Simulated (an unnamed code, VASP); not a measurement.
## One calculation of Pd, two programs

Contents of INCAR:

```
SYSTEM = Pd
ALGO = Normal ; EDIFF = 1E-6
ENCUT = 520 ; GGA = CA
ISIF = 2 ; ISMEAR = -1
ISPIN = 2 ; LASPH = .TRUE.
LCHARG = .FALSE. ; LMAXMIX = 4
LORBIT = 11 ; LREAL = .FALSE.
LWAVE = .FALSE. ; MAGMOM = 0.5
NBANDS = 15 ; NELM = 150
PREC = Accurate ; SIGMA = 0.05
```

File KPOINTS:

```
k-points
0
G
  4 4 4
  0 0 0
```

POSCAR

```
Pd
1.0
    0.0000000000      1.9202771092      1.9202771092
    1.9202771092      0.0000000000      1.9202771092
    1.9202771092      1.9202771092      0.0000000000
Pd
1
Direct
    0.0000000000      0.0000000000      0.0000000000
```

Input for the unnamed code:

```yaml
crystal:
  lattice:
    - [0.0, 1.9202771092, 1.9202771092]
    - [1.9202771092, 0.0, 1.9202771092]
    - [1.9202771092, 1.9202771092, 0.0]
  atoms:
    - { symbol: Pd, position: [0.0, 0.0, 0.0], spin: 0.5 }
hamiltonian:
  xc: lda
  pseudopotentials:
    kind: paw
    paw:
      Pd: "pseudopotentials/Pd.paw"
basis:
  ecutwfc: 420
  fft_grid_basis: typed
kpoints:
  mp_grid: { grid: [4, 4, 4], shift: [0, 0, 0] }
magnetization:
  spin_polarized: true
scf:
  occupations: { method: fermi_dirac, width: 0.05 }
  lower_state_search: "off"
output:
  stress: true
```

Alike in both runs: task single point; functional LDA; k mesh 4 × 4 × 4; occupations fermi-dirac, width 0.05 eV; collinear spin.

```csv
,VASP,unnamed code
version,VASP 6.6.1,unnamed code
potentials or method,"VASP PAW LDA potentials, release 64 (Pd), cutoff 520 eV","plane waves (420 eV) with PAW, scalar-relativistic"
valence electrons in the cell,10,18
```

```tsv
	VASP	unnamed code	unnamed code less VASP
pressure (GPa)	0.1	-0.3	-0.33
net moment per atom (μB)	0.00	0.00	0.000
```

LDA's correlation is that of Perdew and Zunger in VASP and of Perdew and Wang (1992) in the unnamed code. VASP's potentials hold 10 valence electrons a cell and the unnamed code's 18, so a difference there can come from the potentials and not from the codes. The unnamed code's warnings: seeded moment not kept.

The k mesh is coarse, so the values compare programs but aren't converged.

Time and hardware:

|  | unnamed code | VASP |
| --- | --- | --- |
| wall time | 1.5 s | not given |
| run on | 2 threads | 1 core |
| processor | Arm Neoverse V1 | Intel Xeon Platinum 8375C (Ice Lake) |
| launch command | `dft run input.yaml --threads 2 --pin off --max-ram 5120MiB --backend cpu --events-out ev --progress --plain --runs-dir out` | `mpirun -np 1 vasp_std > vasp.out` |

Each time is that of a single run on a shared host, so it is rough. A time includes anything else that the run computed. The unnamed code was a development build.
